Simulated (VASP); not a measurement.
# GaN (P3m1) in VASP: a series of runs, part 3 of 3

VASP 6.6.1. The steps go on from the part before.

## Step 5: Single point, PBE (atom 1 (Ga) moved +0.180 Å towards its neighbour atom 3 (N) at 1.937 Å)

Input file INCAR:

```
SYSTEM = GaN
PREC     = Accurate       ! precision mode
ENCUT    = 520            ! plane-wave cutoff, eV
EDIFF    = 1E-7           ! SCF threshold, eV
ISMEAR   = 0              ! smearing method
SIGMA    = 0.05           ! smearing width, eV
LREAL    = .False.        ! projectors in reciprocal space
LASPH    = .True.         ! aspherical terms in the spheres
NELM     = 100            ! most SCF steps
ALGO     = Normal         ! electronic algorithm
ISIF     = 2              ! what is computed and relaxed
LWAVE    = .False.        ! write WAVECAR
LCHARG   = .False.        ! write CHGCAR
GGA      = PE             ! functional
NBANDS   = 26             ! bands
```

Input file KPOINTS:

```
Automatic mesh
0
Gamma
  12 12 6
  0 0 0
```

Input file POSCAR:

```
GaN
1.0
    3.1799996605      0.0000000000      0.0000000000
   -1.5899998303      2.7539604900      0.0000000000
    0.0000000000      0.0000000000      5.1660000000
Ga N
2 2
Direct
    0.3333333333      0.6666666667      0.0348432056
    0.6666666667      0.3333333333      0.5000000000
    0.3333333333      0.6666666667      0.3750000000
    0.6666666667      0.3333333333      0.8750000000
```

Potentials or basis: VASP PAW PBE potentials, release 64 (Ga_d, N).

Command:

```
$ cat potpaw_PBE.64/Ga_d/POTCAR potpaw_PBE.64/N/POTCAR > POTCAR
$ mpirun -np 1 vasp_std > vasp.out
```

OUTCAR:

```text
SYSTEM = GaN
   PREC = Accurate
   ENCUT = 520
   EDIFF = 1E-7
   ISMEAR = 0
   LREAL = .False.
   LASPH = .True.
   NELM = 100
   ISIF = 2
   GGA = PE

 ion  position               nearest neighbor table
   1  0.333  0.667  0.035-   3 1.76   4 2.01   4 2.01   4 2.01
   2  0.667  0.333  0.500-   4 1.94   3 1.95   3 1.95   3 1.95
   3  0.333  0.667  0.375-   1 1.76   2 1.95   2 1.95   2 1.95
   4  0.667  0.333  0.875-   2 1.94   1 2.01   1 2.01   1 2.01

  LATTYP: Found a hexagonal cell.
 ALAT       =     3.1799996605
 C/A-ratio  =     1.6245284753

  Lattice vectors:

 A1 = (   3.1799996605,   0.0000000000,   0.0000000000)
 A2 = (  -1.5899998303,   2.7539604900,   0.0000000000)
 A3 = (   0.0000000000,   0.0000000000,   5.1660000000)

Analysis of symmetry for initial positions (statically):
=====================================================================
 Subroutine PRICEL returns:
 Original cell was already a primitive cell.

 Routine SETGRP: Setting up the symmetry group for a
 hexagonal supercell.

 Subroutine GETGRP returns: Found  6 space group operations
 (whereof  6 operations were pure point group operations)
 out of a pool of 24 trial point group operations.

The static configuration has the point symmetry C_3v.

Analysis of symmetry for dynamics (positions and initial velocities):
=====================================================================
 Subroutine PRICEL returns:
 Original cell was already a primitive cell.

 Routine SETGRP: Setting up the symmetry group for a
 hexagonal supercell.

 Subroutine GETGRP returns: Found  6 space group operations
 (whereof  6 operations were pure point group operations)
 out of a pool of 24 trial point group operations.

The dynamic configuration has the point symmetry C_3v.

 Subroutine INISYM returns: Found  6 space group operations
 (whereof  6 operations are pure point group operations),
 and found     1 'primitive' translations

----------------------------------------------------------------------------------------

                                     Primitive cell

  volume of cell :      45.2417

  direct lattice vectors                    reciprocal lattice vectors
     3.179999661  0.000000000  0.000000000     0.314465442  0.181556708  0.000000000
    -1.589999830  2.753960490  0.000000000     0.000000000  0.363113416  0.000000000
     0.000000000  0.000000000  5.166000000     0.000000000  0.000000000  0.193573364

  length of vectors
     3.179999661  3.179999661  5.166000000     0.363113416  0.363113416  0.193573364

  position of ions in fractional coordinates (direct lattice)
     0.333333333  0.666666667  0.034843206
     0.666666667  0.333333333  0.500000000
     0.333333333  0.666666667  0.375000000
     0.666666667  0.333333333  0.875000000

  ion indices of the primitive-cell ions
   primitive index   ion index
                 1           1
                 2           2
                 3           3
                 4           4

----------------------------------------------------------------------------------------

 KPOINTS: Automatic mesh

Automatic generation of k-mesh.
 Grid dimensions read from file:
 generate k-points for:   12   12    6

 Generating k-lattice:

  Cartesian coordinates                     Fractional coordinates (reciprocal lattice)
     0.026205454  0.015129726  0.000000000     0.083333333  0.000000000  0.000000000
     0.000000000  0.030259451  0.000000000     0.000000000  0.083333333  0.000000000
     0.000000000  0.000000000  0.032262227     0.000000000  0.000000000  0.166666667

  Length of vectors
     0.030259451  0.030259451  0.032262227

  Shift w.r.t. Gamma in fractional coordinates (k-lattice)
     0.000000000  0.000000000  0.000000000

 Subroutine IBZKPT returns following result:
 ===========================================

 Found    100 irreducible k-points:

 Following reciprocal coordinates:
            Coordinates               Weight
  0.000000  0.000000  0.000000      1.000000
  0.083333  0.000000  0.000000      6.000000
  0.166667  0.000000  0.000000      6.000000
  0.250000  0.000000  0.000000      6.000000
  0.333333  0.000000  0.000000      6.000000
  0.416667  0.000000  0.000000      6.000000
[... 16 lines left out ...]
  0.166667  0.000000  0.166667      6.000000
  0.000000  0.166667  0.166667      6.000000
 [... further k-points ...]
   k-points           NKPTS =    100   k-points in BZ     NKDIM =    100   number of bands    NBANDS=     26
   number of dos      NEDOS =    301   number of ions     NIONS =      4
   total plane-waves  NPLWV =  23040
   dimension x,y,z NGX =    24 NGY =   24 NGZ =   40
   dimension x,y,z NGXF=    48 NGYF=   48 NGZF=   80
   ions per type =               2   2
   NGX,Y,Z   is equivalent  to a cutoff of  12.55, 12.55, 12.87 a.u.
   NGXF,Y,Z  is equivalent  to a cutoff of  25.09, 25.09, 25.74 a.u.
 SYSTEM =  GaN
   PREC   = accura    normal or accurate (medium, high low for compatibility)
   ISTART =      0    job   : 0-new  1-cont  2-samecut
   ICHARG =      2    charge: 1-file 2-atom 10-const
   ISPIN  =      1    spin polarized calculation?
   LNONCOLLINEAR =      F non collinear calculations
   LSORBIT =      F    spin-orbit coupling
   LASPH  =      T    aspherical Exc in radial PAW
   ENCUT  =  520.0 eV  38.22 Ry    6.18 a.u.   5.91  5.91  9.61*2*pi/ulx,y,z
   NELM   =    100;   NELMIN=  2; NELMDL= -5     # of ELM steps
   EDIFF  = 0.1E-06   stopping-criterion for ELM
   LREAL  =      F    real-space projection
   EDIFFG = 0.1E-05   stopping-criterion for IOM
   NSW    =      0    number of steps for IOM
   IBRION =     -1    ionic relax: 0-MD 1-quasi-New 2-CG
   NFREE  =      0    steps in history (QN), initial steepest desc. (CG)
   ISIF   =      2    stress and relaxation
   ISYM   =      2    0-nonsym 1-usesym 2-fastsym
   POTIM  = 0.5000    time-step for ionic-motion
   TEBEG  =    0.0;   TEEND  =   0.0 temperature during run
   PSTRESS=    0.0 pullay stress
   NELECT =      36.0000    total number of electrons
   NUPDOWN=      -1.0000    fix difference up-down
   EMIN   =  10.00;   EMAX   =-10.00  energy-range for DOS
   EFERMI =   0.00;   METHOD = LEGACY
   ISMEAR =     0;   SIGMA  =   0.05  broadening in eV -4-tet -1-fermi 0-gaus
   EFERMI_NEDOS =   21; number of points for ismear=-14 and -15
   IALGO  =     38    algorithm
   IMIX   =      4    mixing-type and parameters
     AMIX     =   0.40;   BMIX     =  1.00
     AMIX_MAG =   1.60;   BMIX_MAG =  1.00
  volume/ion in A,a.u.               =      11.31        76.33
  Fermi-wavevector in a.u.,A,eV,Ry     =   1.517036  2.866783 31.312431  2.301399
  Thomas-Fermi vector in A             =   2.626346
   LORBIT       =      0    0 simple, 1 ext, 2 COOP (PROOUT), +10 PAW based schemes
   GGA     = PE    functional components
   LHFCALC =     F    Hartree Fock is set to
   AEXX    =    0.0000 exact exchange contribution
   IVDW    =     0    specifies the selected vdW correction
   LEPSILON=     F    determine dielectric tensor
   LRPA    =     F    only Hartree local field effects (RPA)
 non-spin polarized calculation
 Gauss-broadening in eV      SIGMA  =   0.05
  energy-cutoff  :      520.00
  volume of cell :       45.24
 maximum number of plane-waves:      1236
   NGX = 11   NGY = 11   NGZ = 19

 number of electron      36.0000003 magnetization

 Free energy of the ion-electron system (eV)
  ---------------------------------------------------
  ext. energy  EPLUGINS =         0.00000000
  ---------------------------------------------------
  free energy    TOTEN  =       -23.83411650 eV

  energy without entropy =      -23.83411650  energy(sigma->0) =      -23.83411650

 E-fermi :   6.0895     XC(G=0): -11.7217

 val. band max:        5.8019890524   @ k =   0.0000   0.0000   0.0000
 cond. band min:       7.2806836485   @ k =   0.0000   0.0000   0.0000
 fundamental gap:      1.4786945962
 Fermi energy:         6.0895058426

 k-point     1 :       0.0000    0.0000    0.0000
  band No.  band energies     occupation
      1     -11.1215      2.00000
      2      -9.3840      2.00000
      3      -8.2957      2.00000
      4      -8.2957      2.00000
      5      -8.1366      2.00000
      6      -8.0061      2.00000
[... 18 lines left out ...]
     25      17.3088      0.00000
     26      17.3088      0.00000
[... 644 lines left out ...]
      4      -8.2467      2.00000
      5      -8.0856      2.00000
      6      -8.0145      2.00000
[... 18 lines left out ...]
     25      16.8481      0.00000
     26      17.2895      0.00000

 [... further k-points ...]
[... 5 lines left out ...]
  --------------------------------------------------------------------------------------
  -------------------------------------------------------------------------------------
  Total        1.1536769      1.1536769      6.3366261     -0.0000000      0.0000000      0.0000000
  in kB       40.8559782     40.8559782    224.4034277     -0.0000000      0.0000000      0.0000000
  external PRESSURE =     102.0384613 kB  Pullay stress =       0.0000000 kB

 VOLUME and BASIS-vectors are now :
 -----------------------------------------------------------------------------
  energy-cutoff  :      520.00
  volume of cell :       45.24
      direct lattice vectors                 reciprocal lattice vectors
     3.179999661  0.000000000  0.000000000     0.314465442  0.181556708  0.000000000
    -1.589999830  2.753960490  0.000000000     0.000000000  0.363113416  0.000000000
     0.000000000  0.000000000  5.166000000     0.000000000  0.000000000  0.193573364

 POSITION                                       TOTAL-FORCE (eV/Angst)
 -----------------------------------------------------------------------------------
     -0.00000      1.83597      0.18000        -0.000000      0.000000     -5.418991
      1.59000      0.91799      2.58300         0.000000     -0.000000      1.423156
     -0.00000      1.83597      1.93725        -0.000000      0.000000      2.872247
      1.59000      0.91799      4.52025         0.000000     -0.000000      1.123588
 -----------------------------------------------------------------------------------
    total drift:                               -0.000001     -0.000000     -0.000367

  FREE ENERGIE OF THE ION-ELECTRON SYSTEM (eV)
  ---------------------------------------------------
  free  energy   TOTEN  =       -23.8341164992 eV

  energy  without entropy=      -23.8341164992  energy(sigma->0) =      -23.83411650
```

Wall time 4 min (1 thread of AMD EPYC 7R13, shared host); peak memory 0.2 GiB.

What came out:

```
Free energy            : -23.8341 eV
Pressure               : 10.2 GPa
Largest force          : 5.419 eV/Å
Band gap on the k mesh : 1.48 eV, direct
```

Forces in eV/Å, atoms in the order of the input:
```
Ga   0.000  0.000 -5.419
Ga   0.000  0.000  1.423
N    0.000  0.000  2.872
N    0.000  0.000  1.124
```

Stress tensor (GPa, compression positive):
```
 4.09  0.00  0.00
 0.00  4.09  0.00
 0.00  0.00 22.44
```

Caveat: the cell differs from its parent crystal (atom 1 (Ga) moved +0.180 Å towards its neighbour atom 3 (N) at 1.937 Å); forces of over 1 eV/Å act on the atoms, so gaps and moduli don't describe the material at rest.

## Step 6: Single point, PBE

Input file INCAR:

```
PREC     = Accurate       # precision mode
ENCUT    = 520            # plane-wave cutoff, eV
EDIFF    = 1E-7           # SCF threshold, eV
ISMEAR   = 0              # smearing method
SIGMA    = 0.05           # smearing width, eV
LREAL    = F              # projectors in reciprocal space
LASPH    = T              # aspherical terms in the spheres
NELM     = 80             # most SCF steps
ALGO     = Normal         # electronic algorithm
ISIF     = 2              # what is computed and relaxed
LWAVE    = F              # write WAVECAR
LCHARG   = F              # write CHGCAR
GGA      = PE             # functional
NBANDS   = 26             # bands
```

Input file KPOINTS:

```
regular mesh
0
Gamma
  12 12 6
```

Edit POSCAR of step 5 so:

```diff
@@ -8,3 +8,3 @@
 Direct
-    0.3333333333      0.6666666667      0.0348432056
+    0.3333333333      0.6666666667     -0.0580720093
     0.6666666667      0.3333333333      0.5000000000
```

Potentials or basis: VASP PAW PBE potentials, release 64 (Ga_d, N).

Command:

```
$ cat potpaw_PBE.64/Ga_d/POTCAR potpaw_PBE.64/N/POTCAR > POTCAR
$ mpirun -np 1 vasp_std > vasp.out
```

Wall time 4 min (1 thread of AMD EPYC 7R13, shared host); peak memory 0.2 GiB.

Results (log left out):

- Free energy: -23.6637 eV
- Pressure: 11.1 GPa
- Largest force: 3.452 eV/Å
- Band gap on the k mesh: 1.48 eV, direct

Forces in eV/Å, atoms in the order of the input:
```
Ga   0.000  0.000  3.452
Ga   0.000  0.000 -2.494
N    0.000  0.000 -0.348
N    0.000  0.000 -0.610
```

Stress tensor (GPa, compression positive):
```
14.12  0.00  0.00
 0.00 14.12  0.00
 0.00  0.00  5.18
```

Levels at points of the mesh, in eV from the valence-band top:
```
           k point  band 14  band 15  band 16  band 17  band 18  band 19  band 20  band 21  band 22  band 23
(0.00, 0.00, 0.00)    -1.89    -1.89    -0.11     0.00     0.00     1.48     3.93     8.87     9.35     9.35
(0.50, 0.00, 0.00)    -5.63    -4.18    -3.70    -2.03    -1.25     4.22     5.51     5.94     8.30     9.55
(0.00, 0.00, 0.50)    -3.20    -1.78    -1.78    -0.12    -0.12     3.41     4.43     7.52     8.77     9.44
(0.50, 0.00, 0.50)    -6.44    -3.48    -2.38    -1.58    -1.36     3.96     4.10     7.01     7.42     9.38
```

Caveat: forces of over 1 eV/Å act on the atoms, so gaps and moduli don't describe the material at rest. PBE gaps usually lie below the measured ones, often by a third to a half.
